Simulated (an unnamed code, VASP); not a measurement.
# Si2Mo in VASP and in the unnamed code

```
Mo Si
1.0
    -1.34192    1.34192    3.44938
     1.34192   -1.34192    3.44938
     1.34192    1.34192   -3.44938
Mo Si
1 2
Direct
  0.00000 0.00000 0.00000
  0.32991 0.32991 0.00000
  0.67009 0.67009 0.00000
```

Alike in both runs: task single point; functional r2SCAN; k mesh 14 × 14 × 14; occupations fermi-dirac, width 0.025 eV; no spin polarisation.

```csv
,VASP,unnamed code
version,VASP 6.6.1,unnamed code
potentials or method,"VASP PAW PBE potentials, release 64 (Mo_sv, Si)","PAW with the unnamed code's default frozen-core files, scalar-relativistic"
plane-wave cutoff (eV),520,500
valence electrons in the cell,22,22
```

The unnamed code gave:

- gap on the k mesh at the Fermi level (eV): none
- rms of the force components (eV/Å): 0.005

Problem. Estimate VASP's values.

Solution. gap on the k mesh at the Fermi level (eV): none; rms of the force components (eV/Å): 0.033.

VASP's potentials were made for PBE, not for r2SCAN. Atom by atom the forces differ by 0.027 eV/Å (rms over components). A gap of «none» marks a metal or a gap that the smearing closes. With one functional, cell and mesh, what is left measures potentials, basis and numerics.

Time and hardware:

|  | VASP | unnamed code |
| --- | --- | --- |
| wall time | not given | 23 s |
| run on | 1 core | 1 thread |
| processor | Intel Xeon 8259CL | Intel Xeon at 2.5 GHz (Skylake/Cascade Lake) |
| launch command | `mpirun -np 1 vasp_std > vasp.out` | `dft run input.yaml --threads 1 --pin off --max-ram 3072MiB --backend cpu --events-out ev --progress --plain --runs-dir out` |

Each time is that of a single run on a host shared with other jobs, which can slow it. A time includes anything else that the run computed. The unnamed code was a development build.
